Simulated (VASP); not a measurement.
**SnH: single point with PBE**

SnH:

```
CELL_PARAMETERS angstrom
3.10972 0.00000 0.00000
0.00000 3.10972 0.00000
0.00000 0.00000 3.14658
ATOMIC_POSITIONS crystal
Sn 0.00000 0.00000 0.00000
H 0.50000 0.50000 0.50000
```

The cell was generated, and may not be a known phase.

| Item | Value |
| --- | --- |
| Program | VASP 6.6.1 |
| Task | single point |
| Functional | PBE |
| Potentials or basis | VASP PAW PBE potentials, release 64 (Sn_d, H) |
| Cutoff | 500 eV |
| k mesh | 7 × 7 × 6 |
| Occupations | gaussian, width 0.2 eV |
| Spin | no spin polarisation |

| Property | Result |
| --- | --- |
| Pressure | 0.3 GPa |
| Band gap on the k mesh | zero (an odd number of electrons rules out a gap without spin polarisation) |

Levels at points of the mesh, in eV from the Fermi level:
| k point | band 4 | band 5 | band 6 | band 7 | band 8 | band 9 | band 10 | band 11 |
| --- | --- | --- | --- | --- | --- | --- | --- | --- |
| (0.00, 0.00, 0.00) | -21.32 | -21.31 | -11.27 | 1.46 | 4.38 | 4.72 | 4.72 | 8.06 |
| (0.00, 0.00, 0.50) | -21.40 | -21.31 | -7.93 | -6.46 | 4.24 | 7.31 | 7.31 | 11.03 |

Run time: 13 s on 1 thread of Intel Xeon 8481C (shared host), peak memory 0.14 GiB.

Caveat: spin-orbit coupling is left out, which moves the levels of the heavy elements; an odd number of electrons without spin polarisation forces a metal; a magnetic or distorted state may lie lower.
